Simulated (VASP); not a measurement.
# AlN in VASP: further runs

The runs below take AlN through single point, with PBE+D3(BJ).

All numbers are computed with VASP 6.6.1; they aren't measurements. Logs are shortened: lines on timing, memory, paths and dates and some standing lists are left out, and cuts for length are marked.

## (1) The cell of the first run

The cell holds a slab with vacuum, 4 atoms: a = 3.121 Å, b = 3.121 Å, c = 17.500 Å, α = 90.00°, β = 90.00°, γ = 120.00°.

## (2) Single point, PBE+D3(BJ) (layers slid over each other)

INCAR

```
PREC = Accurate
ENCUT = 520
EDIFF = 1E-6
ISMEAR = 0
SIGMA = 0.05
LREAL = F
LASPH = T
NELM = 120
ALGO = Normal
ISIF = 2
LWAVE = F
LCHARG = T
LDIPOL = T
IDIPOL = 3
DIPOL = 0.5 0.5 0.374
GGA = PE
IVDW = 12
LELF = T
LVHAR = T
LVACPOTAV = T
NBANDS = 16
GGA_COMPAT = F
NELMDL = -8
```

KPOINTS

```
regular mesh
0
Gamma
  9 9 1
```

POSCAR

```
AlN
1.0
    3.1214342214      0.0000000000      0.0000000000
   -1.5607171107      2.7032413320      0.0000000000
    0.0000000000      0.0000000000     17.5000000000
Al N
2 2
Direct
    0.3333333333      0.6666666667      0.2571428571
    0.6666666667      1.3333333333      0.4914285714
    0.6666666667      0.3333333333      0.2571428571
    0.3333333333      1.6666666667      0.4914285714
```

Potentials or basis: VASP PAW PBE potentials, release 64 (Al, N).

Command:

```console
> cat potpaw_PBE.64/Al/POTCAR potpaw_PBE.64/N/POTCAR > POTCAR
> mpirun -np 1 vasp_std > vasp.out
```

OUTCAR:

```text
PREC = Accurate
   ENCUT = 520
   EDIFF = 1E-6
   ISMEAR = 0
   LREAL = F
   LASPH = T
   NELM = 120
   ISIF = 2
   GGA = PE
   IVDW = 12
   NELMDL = -8
 IVDW          = 12

 ion  position               nearest neighbor table
   1  0.333  0.667  0.257-   3 1.80   3 1.80   3 1.80
   2  0.667  0.333  0.491-   4 1.80   4 1.80   4 1.80
   3  0.667  0.333  0.257-   1 1.80   1 1.80   1 1.80
   4  0.333  0.667  0.491-   2 1.80   2 1.80   2 1.80

  LATTYP: Found a hexagonal cell.
 ALAT       =     3.1214342214
 C/A-ratio  =     5.6063971747

  Lattice vectors:

 A1 = (   3.1214342214,   0.0000000000,   0.0000000000)
 A2 = (  -1.5607171107,   2.7032413320,   0.0000000000)
 A3 = (   0.0000000000,   0.0000000000,  17.5000000000)

Analysis of symmetry for initial positions (statically):
=====================================================================
 Subroutine PRICEL returns:
 Original cell was already a primitive cell.

 Routine SETGRP: Setting up the symmetry group for a
 hexagonal supercell.

 Subroutine GETGRP returns: Found 12 space group operations
 (whereof  6 operations were pure point group operations)
 out of a pool of 24 trial point group operations.

The static configuration has the point symmetry C_3v.
 The point group associated with its full space group is D_3d.

Analysis of symmetry for dynamics (positions and initial velocities):
=====================================================================
 Subroutine PRICEL returns:
 Original cell was already a primitive cell.

 Routine SETGRP: Setting up the symmetry group for a
 hexagonal supercell.

 Subroutine GETGRP returns: Found 12 space group operations
 (whereof  6 operations were pure point group operations)
 out of a pool of 24 trial point group operations.

The dynamic configuration has the point symmetry C_3v.
 The point group associated with its full space group is D_3d.

 Subroutine INISYM returns: Found 12 space group operations
 (whereof  6 operations are pure point group operations),
 and found     1 'primitive' translations

----------------------------------------------------------------------------------------

                                     Primitive cell

  volume of cell :     147.6648

  direct lattice vectors                    reciprocal lattice vectors
     3.121434221  0.000000000  0.000000000     0.320365553  0.184963138  0.000000000
    -1.560717111  2.703241332  0.000000000     0.000000000  0.369926276  0.000000000
     0.000000000  0.000000000 17.500000000     0.000000000  0.000000000  0.057142857

  length of vectors
     3.121434221  3.121434221 17.500000000     0.369926276  0.369926276  0.057142857

  position of ions in fractional coordinates (direct lattice)
     0.333333333  0.666666667  0.257142857
     0.666666667  0.333333333  0.491428571
     0.666666667  0.333333333  0.257142857
     0.333333333  0.666666667  0.491428571

  ion indices of the primitive-cell ions
   primitive index   ion index
                 1           1
                 2           2
                 3           3
                 4           4

----------------------------------------------------------------------------------------

 KPOINTS: regular mesh

Automatic generation of k-mesh.
 Grid dimensions read from file:
 generate k-points for:    9    9    1

 Generating k-lattice:

  Cartesian coordinates                     Fractional coordinates (reciprocal lattice)
     0.035596173  0.020551460  0.000000000     0.111111111  0.000000000  0.000000000
     0.000000000  0.041102920  0.000000000     0.000000000  0.111111111  0.000000000
     0.000000000  0.000000000  0.057142857     0.000000000  0.000000000  1.000000000

  Length of vectors
     0.041102920  0.041102920  0.057142857

  Shift w.r.t. Gamma in fractional coordinates (k-lattice)
     0.000000000  0.000000000  0.000000000

 Subroutine IBZKPT returns following result:
 ===========================================

 Found     12 irreducible k-points:

 Following reciprocal coordinates:
            Coordinates               Weight
  0.000000  0.000000  0.000000      1.000000
  0.111111  0.000000  0.000000      6.000000
  0.222222  0.000000  0.000000      6.000000
  0.333333  0.000000  0.000000      6.000000
  0.444444  0.000000  0.000000      6.000000
  0.111111  0.111111  0.000000      6.000000
  0.222222  0.111111  0.000000     12.000000
  0.333333  0.111111  0.000000     12.000000
  0.444444  0.111111  0.000000      6.000000
  0.222222  0.222222  0.000000      6.000000
  0.333333  0.222222  0.000000     12.000000
  0.333333  0.333333  0.000000      2.000000
   k-points           NKPTS =     12   k-points in BZ     NKDIM =     12   number of bands    NBANDS=     16
   number of dos      NEDOS =    301   number of ions     NIONS =      4
   total plane-waves  NPLWV =  80640
   dimension x,y,z NGX =    24 NGY =   24 NGZ =  140
   dimension x,y,z NGXF=    48 NGYF=   48 NGZF=  280
   ions per type =               2   2
   NGX,Y,Z   is equivalent  to a cutoff of  12.78, 12.78, 13.30 a.u.
   NGXF,Y,Z  is equivalent  to a cutoff of  25.56, 25.56, 26.60 a.u.
 SYSTEM =  unknown system
   PREC   = accura    normal or accurate (medium, high low for compatibility)
   ISTART =      0    job   : 0-new  1-cont  2-samecut
   ICHARG =      2    charge: 1-file 2-atom 10-const
   ISPIN  =      1    spin polarized calculation?
   LNONCOLLINEAR =      F non collinear calculations
   LSORBIT =      F    spin-orbit coupling
   LASPH  =      T    aspherical Exc in radial PAW
   ENCUT  =  520.0 eV  38.22 Ry    6.18 a.u.   5.80  5.80 32.54*2*pi/ulx,y,z
   NELM   =    120;   NELMIN=  2; NELMDL= -8     # of ELM steps
   EDIFF  = 0.1E-05   stopping-criterion for ELM
   LREAL  =      F    real-space projection
   EDIFFG = 0.1E-04   stopping-criterion for IOM
   NSW    =      0    number of steps for IOM
   IBRION =     -1    ionic relax: 0-MD 1-quasi-New 2-CG
   NFREE  =      0    steps in history (QN), initial steepest desc. (CG)
   ISIF   =      2    stress and relaxation
   ISYM   =      2    0-nonsym 1-usesym 2-fastsym
   POTIM  = 0.5000    time-step for ionic-motion
   TEBEG  =    0.0;   TEEND  =   0.0 temperature during run
   PSTRESS=    0.0 pullay stress
   NELECT =      16.0000    total number of electrons
   NUPDOWN=      -1.0000    fix difference up-down
   EMIN   =  10.00;   EMAX   =-10.00  energy-range for DOS
   EFERMI =   0.00;   METHOD = LEGACY
   ISMEAR =     0;   SIGMA  =   0.05  broadening in eV -4-tet -1-fermi 0-gaus
   EFERMI_NEDOS =   21; number of points for ismear=-14 and -15
   IALGO  =     38    algorithm
   IMIX   =      4    mixing-type and parameters
     AMIX     =   0.40;   BMIX     =  1.00
     AMIX_MAG =   1.60;   BMIX_MAG =  1.00
  volume/ion in A,a.u.               =      36.92       249.12
  Fermi-wavevector in a.u.,A,eV,Ry     =   0.780469  1.474873  8.287748  0.609132
  Thomas-Fermi vector in A             =   1.883787
   LORBIT       =      0    0 simple, 1 ext, 2 COOP (PROOUT), +10 PAW based schemes
   GGA     = PE    functional components
   LHFCALC =     F    Hartree Fock is set to
   AEXX    =    0.0000 exact exchange contribution
   IVDW    =    12    specifies the selected vdW correction
   LEPSILON=     F    determine dielectric tensor
   LRPA    =     F    only Hartree local field effects (RPA)
 non-spin polarized calculation
 Gauss-broadening in eV      SIGMA  =   0.05
  energy-cutoff  :      520.00
  volume of cell :      147.66
 maximum number of plane-waves:      4006
 NGX is ok and might be reduce to    24
   NGX = 11   NGY = 11   NGZ = 65

 dipolmoment           0.000000      0.000000      0.000135 electrons x Angstroem

 number of electron      15.9999998 magnetization

 dipolmoment           0.000000      0.000000     -0.000002 electrons x Angstroem

 Free energy of the ion-electron system (eV)
  ---------------------------------------------------
  ext. energy  EPLUGINS =         0.00000000
  ---------------------------------------------------
  free energy    TOTEN  =       -27.77913650 eV

  energy without entropy =      -27.77913650  energy(sigma->0) =      -27.77913650

 E-fermi :  -1.8532     XC(G=0):  -4.3081

 val. band max:       -2.1178712377   @ k =   0.3333   0.3333   0.0000
 cond. band min:       0.4519461371   @ k =   0.0000   0.0000   0.0000
 fundamental gap:      2.5698173748
 Fermi energy:        -1.8532406228

 k-point     1 :       0.0000    0.0000    0.0000
  band No.  band energies     occupation
      1     -15.8207      2.00000
      2     -15.7752      2.00000
      3      -4.7223      2.00000
      4      -4.0329      2.00000
      5      -2.8133      2.00000
      6      -2.8133      2.00000
[... 8 lines left out ...]
     15       6.0336      0.00000
     16       8.1344      0.00000

 k-point     2 :       0.1111    0.0000    0.0000
  band No.  band energies     occupation
      1     -15.6879      2.00000
      2     -15.6442      2.00000
      3      -4.5474      2.00000
      4      -3.8864      2.00000
      5      -3.4592      2.00000
      6      -3.4263      2.00000
[... 8 lines left out ...]
     15       6.1942      0.00000
     16       8.2240      0.00000

 k-point     3 :       0.2222    0.0000    0.0000
  band No.  band energies     occupation
      1     -15.3229      2.00000
      2     -15.2847      2.00000
      3      -4.7842      2.00000
      4      -4.7435      2.00000
      5      -4.0216      2.00000
      6      -3.4241      2.00000
[... 8 lines left out ...]
     15       6.6236      0.00000
     16       7.4399      0.00000

 k-point     4 :       0.3333    0.0000    0.0000
  band No.  band energies     occupation
      1     -14.8408      2.00000
      2     -14.8125      2.00000
      3      -6.0468      2.00000
      4      -6.0117      2.00000
      5      -3.3884      2.00000
      6      -3.3702      2.00000
[... 8 lines left out ...]
     15       6.4219      0.00000
     16       7.1428      0.00000

 k-point     5 :       0.4444    0.0000    0.0000
  band No.  band energies     occupation
      1     -14.4684      2.00000
      2     -14.4529      2.00000
      3      -6.8462      2.00000
      4      -6.8104      2.00000
      5      -3.5366      2.00000
      6      -3.5163      2.00000
[... 8 lines left out ...]
     15       7.1283      0.00000
     16       7.7153      0.00000

 k-point     6 :       0.1111    0.1111    0.0000
  band No.  band energies     occupation
      1     -15.4385      2.00000
      2     -15.3984      2.00000
      3      -4.3934      2.00000
      4      -4.3260      2.00000
      5      -4.1551      2.00000
      6      -3.5600      2.00000
[... 8 lines left out ...]
     15       6.5752      0.00000
     16       7.7651      0.00000

 k-point     7 :       0.2222    0.1111    0.0000
  band No.  band energies     occupation
      1     -15.0104      2.00000
      2     -14.9780      2.00000
      3      -5.4944      2.00000
      4      -5.4580      2.00000
      5      -3.5739      2.00000
      6      -3.5557      2.00000
[... 8 lines left out ...]
     15       6.8754      0.00000
     16       7.0495      0.00000

 k-point     8 :       0.3333    0.1111    0.0000
  band No.  band energies     occupation
      1     -14.5692      2.00000
      2     -14.5486      2.00000
      3      -6.4444      2.00000
      4      -6.4102      2.00000
      5      -3.8865      2.00000
      6      -3.8662      2.00000
[... 8 lines left out ...]
     15       6.6850      0.00000
     16       7.5127      0.00000

 k-point     9 :       0.4444    0.1111    0.0000
  band No.  band energies     occupation
      1     -14.3701      2.00000
      2     -14.3591      2.00000
      3      -6.8250      2.00000
      4      -6.7901      2.00000
      5      -4.0083      2.00000
      6      -3.9863      2.00000
[... 8 lines left out ...]
     15       7.4996      0.00000
     16       7.8284      0.00000

 k-point    10 :       0.2222    0.2222    0.0000
  band No.  band energies     occupation
      1     -14.6120      2.00000
      2     -14.5894      2.00000
      3      -6.0806      2.00000
      4      -6.0478      2.00000
      5      -4.3154      2.00000
      6      -4.2939      2.00000
[... 8 lines left out ...]
     15       6.7985      0.00000
     16       7.1449      0.00000

 k-point    11 :       0.3333    0.2222    0.0000
  band No.  band energies     occupation
      1     -14.3178      2.00000
      2     -14.3073      2.00000
      3      -6.4014      2.00000
      4      -6.3710      2.00000
      5      -4.8814      2.00000
      6      -4.8533      2.00000
[... 8 lines left out ...]
     15       6.8194      0.00000
     16       7.9209      0.00000

 k-point    12 :       0.3333    0.3333    0.0000
  band No.  band energies     occupation
      1     -14.2126      2.00000
      2     -14.2126      2.00000
      3      -5.9340      2.00000
      4      -5.9340      2.00000
      5      -5.7414      2.00000
      6      -5.6806      2.00000
[... 8 lines left out ...]
     15       6.9200      0.00000
     16       8.1084      0.00000

------------------------ aborting loop because EDIFF is reached ----------------------------------------

 Edisp (eV)   -0.48518

 E8    (eV) :    -0.1936

  FORCE on cell =-STRESS in cart. coord.  units (eV):
  Direction    XX          YY          ZZ          XY          YZ          ZX
  --------------------------------------------------------------------------------------
  -------------------------------------------------------------------------------------
  Total      -0.04646    -0.04646    -0.67775     0.00000     0.00000    -0.00000
  in kB      -0.50413    -0.50413    -7.35367     0.00000     0.00000    -0.00000
  external pressure =       -2.79 kB  Pullay stress =        0.00 kB

 VOLUME and BASIS-vectors are now :
 -----------------------------------------------------------------------------
  energy-cutoff  :      520.00
  volume of cell :      147.66
      direct lattice vectors                 reciprocal lattice vectors
     3.121434221  0.000000000  0.000000000     0.320365553  0.184963138  0.000000000
    -1.560717111  2.703241332  0.000000000     0.000000000  0.369926276  0.000000000
     0.000000000  0.000000000 17.500000000     0.000000000  0.000000000  0.057142857

 POSITION                                       TOTAL-FORCE (eV/Angst)
 -----------------------------------------------------------------------------------
     -0.00000      1.80216      4.50000        -0.000000      0.000000      0.154888
      1.56072      0.90108      8.60000        -0.000000      0.000000     -0.154888
      1.56072      0.90108      4.50000        -0.000000      0.000000      0.002726
     -0.00000      1.80216      8.60000         0.000000     -0.000000     -0.002726
 -----------------------------------------------------------------------------------
    total drift:                                0.000000      0.000000     -0.000052

  FREE ENERGIE OF THE ION-ELECTRON SYSTEM (eV)
  ---------------------------------------------------
  free  energy   TOTEN  =       -28.2643174869 eV

  energy  without entropy=      -28.2643174869  energy(sigma->0) =      -28.26431749

 vacuum level on the upper side and lower side of the slab         3.218         3.218
```

It took 59 s on 1 thread of Intel Xeon 8259CL, shared host; peak memory 0.27 GiB.

Results:

```
Free energy                : -28.2643 eV
Largest force              : 0.155 eV/Å
Band gap on the k mesh     : 2.57 eV (least direct gap 3.26 eV)
Dispersion energy per atom : -0.121 eV
```

Forces in eV/Å, atoms in the order of the input:
```
Al   0.000  0.000  0.155
Al   0.000  0.000 -0.155
N    0.000  0.000  0.003
N    0.000  0.000 -0.003
```

Caveat: the cell differs from its parent crystal (layers slid over each other).

## (3) Single point, PBE+D3(BJ) (layers slid over each other)

INCAR

```
  ALGO = Normal
  DIPOL = 0.5 0.5 0.374
  EDIFF = 1E-6
  ENCUT = 520
  GGA = PE
  GGA_COMPAT = F
  IDIPOL = 3
  ISIF = 2
  ISMEAR = 0
  IVDW = 12
  LASPH = T
  LCHARG = F
  LDIPOL = T
  LREAL = F
  LWAVE = F
  NBANDS = 16
  NELM = 120
  NELMDL = -8
  PREC = Accurate
  SIGMA = 0.05
```

KPOINTS

```
k-points
0
Gamma
  9 9 1
```

POSCAR

```
AlN
1.0
    3.1214342214      0.0000000000      0.0000000000
   -1.5607171107      2.7032413320      0.0000000000
    0.0000000000      0.0000000000     17.5000000000
Al N
2 2
Direct
    0.3333333333      0.6666666667      0.2571428571
    1.0000000000      1.0000000000      0.4914285714
    0.6666666667      0.3333333333      0.2571428571
    0.6666666667      1.3333333333      0.4914285714
```

Potentials or basis: VASP PAW PBE potentials, release 64 (Al, N).

Command:

```console
> cat potpaw_PBE.64/Al/POTCAR potpaw_PBE.64/N/POTCAR > POTCAR
> mpirun -np 1 vasp_std > vasp.out
```

It took 58 s on 1 thread of Intel Xeon 8259CL, shared host; peak memory 0.27 GiB.

Results (log left out):

* Free energy: -28.2213 eV
* Largest force: 0.073 eV/Å
* Band gap on the k mesh: 2.39 eV (least direct gap 3.23 eV)
* Dispersion energy per atom: -0.121 eV

Forces in eV/Å, atoms in the order of the input:
```
Al   0.000  0.000  0.073
Al   0.000  0.000 -0.073
N    0.000  0.000 -0.018
N    0.000  0.000  0.018
```

Levels at points of the mesh, in eV from the valence-band top:
```
           k point  band 5  band 6  band 7  band 8  band 9  band 10  band 11  band 12
(0.00, 0.00, 0.00)   -0.85   -0.85   -0.84   -0.84    2.39     3.62     4.86     5.80
```

Caveat: the cell differs from its parent crystal (layers slid over each other).

(Continued in part 2 of 2.)
